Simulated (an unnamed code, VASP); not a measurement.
**Ga3As in VASP and in the unnamed code**

```xyz
4
Lattice="4.8947 0.0000 0.0000 -2.4474 4.2389 0.0000 0.0000 0.0000 4.9760" Properties=species:S:1:pos:R:3 pbc="T T T"
Ga    0.0000    2.8260    0.0000
Ga    2.4474    1.4130    0.0000
Ga    0.0000    0.0000    0.0000
As    0.0000    0.0000    2.4880
```

Alike in both runs: functional PBE; k mesh 6 × 6 × 4; occupations gaussian, width 0.1 eV; no spin polarisation.

The unnamed code relaxed the structure, and its values are those at the end. VASP's run is a single point on that final structure, the one shown.

|  | VASP | unnamed code |
| --- | --- | --- |
| version | VASP 6.6.1 | unnamed code |
| potentials or method | VASP PAW PBE potentials, release 64 (Ga_d, As) | scalar-relativistic, plane waves, PAW |
| plane-wave cutoff (eV) | 520 | 420 |
| valence electrons in the cell | 44 | 54 |

|  | VASP | unnamed code | unnamed code less VASP |
| --- | --- | --- | --- |
| gap on the k mesh at the Fermi level (eV) | none | none | - |
| pressure (GPa) | 0.1 | 0.0 | -0.09 |

A gap of «none» marks a metal or a gap that the smearing closes. VASP's potentials hold 44 valence electrons a cell and the unnamed code's 54, so a difference there can come from the potentials and not from the codes.

Run times:

- unnamed code: 68 s of wall time on 1 thread of an Intel Xeon Platinum 8259CL (Skylake/Cascade Lake), started by `dft run input.yaml --threads 1 --pin off --max-ram 2560MiB --backend cpu --events-out ev --progress --plain --runs-dir out`.

Each time is that of a single run on a host shared with other jobs, which can slow it. The unnamed code's time covers its whole relaxation, of 15 steps. The unnamed code was a development build.
